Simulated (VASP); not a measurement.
Write the native input for VASP 6.6.1 that does the following.

* Task: single point
* Functional: r2SCAN
* Potentials or basis: VASP PAW PBE potentials, release 64 (Ti_sv, B)
* Cutoff: 550 eV
* k mesh: 22 × 22 × 22
* Occupations: gaussian, width 0.15 eV
* Spin: no spin polarisation
* Dipole correction: no
* Further INCAR settings: ALGO = Normal; EDIFF = 1e-06; NBANDS = 14

TiB:

```
CELL_PARAMETERS angstrom
-0.88236 1.76473 1.76473
1.76473 -0.88236 1.76473
1.76473 1.76473 -0.88236
ATOMIC_POSITIONS crystal
Ti 0.75000 0.75000 0.75000
B 0.00000 0.00000 0.00000
```

This cell differs from its parent crystal: ratio of the length along [111] to the lengths across it x 0.5, volume and fractional coordinates fixed.

One way to write it, as run:

POSCAR

```
TiB
1.0
   -0.8823647086      1.7647294172      1.7647294172
    1.7647294172     -0.8823647086      1.7647294172
    1.7647294172      1.7647294172     -0.8823647086
Ti B
1 1
Direct
    0.7500000000      0.7500000000      0.7500000000
    0.0000000000      0.0000000000      0.0000000000
```

INCAR.step1

```
SYSTEM = TiB
PREC     = Accurate       ! precision mode
ENCUT    = 550            ! plane-wave cutoff, eV
ISMEAR   = 0              ! smearing method
SIGMA    = 0.15           ! smearing width, eV
LREAL    = .FALSE.        ! projectors in reciprocal space
LASPH    = .TRUE.         ! aspherical terms in the spheres
NELM     = 120            ! most SCF steps
NBANDS   = 14             ! bands
GGA      = PE             ! functional
ALGO     = Normal         ! electronic algorithm
EDIFF    = 1E-5           ! SCF threshold, eV
LWAVE    = .TRUE.         ! write WAVECAR
LCHARG   = .FALSE.        ! write CHGCAR
GGA_COMPAT= .FALSE.
```

INCAR.step2

```
SYSTEM = TiB
PREC     = Accurate       ! precision mode
ENCUT    = 550            ! plane-wave cutoff, eV
EDIFF    = 1E-6           ! SCF threshold, eV
ISMEAR   = 0              ! smearing method
SIGMA    = 0.15           ! smearing width, eV
LREAL    = .FALSE.        ! projectors in reciprocal space
LASPH    = .TRUE.         ! aspherical terms in the spheres
NELM     = 120            ! most SCF steps
ALGO     = Normal         ! electronic algorithm
ISIF     = 2              ! what is computed and relaxed
LWAVE    = .FALSE.        ! write WAVECAR
LCHARG   = .FALSE.        ! write CHGCAR
METAGGA  = R2SCAN         ! meta-GGA
LMIXTAU  = .TRUE.       
NBANDS   = 14             ! bands
ISTART   = 1            
GGA_COMPAT= .FALSE.
```

KPOINTS

```
Automatic mesh
0
G
  22 22 22
  0 0 0
```

Potentials or basis: VASP PAW PBE potentials, release 64 (Ti_sv, B).

Command:

```bash
$ cat potpaw_PBE.64/Ti_sv/POTCAR potpaw_PBE.64/B/POTCAR > POTCAR
$ cp INCAR.step1 INCAR
$ mpirun -np 1 vasp_std > vasp.out
$ cp INCAR.step2 INCAR
$ mpirun -np 1 vasp_std > vasp.out
```

It gave:

```json
{"Pressure": "203.7 GPa", "Largest force": "52.509 eV/Å", "Band gap on the k mesh": "zero (an odd number of electrons rules out a gap without spin polarisation)"}
```

Caveat: atoms lie so close that the PAW spheres overlap strongly, which falsifies energies and pressures; the cell stands under pressure; the PAW data sets were made with another functional, which shifts forces and pressure a little; an odd number of electrons without spin polarisation forces a metal; a magnetic or distorted state may lie lower.

Wall time 13 min on 1 thread of Oxide Virtual Turin-like Processor, on a shared host, peak memory 0.35 GiB.
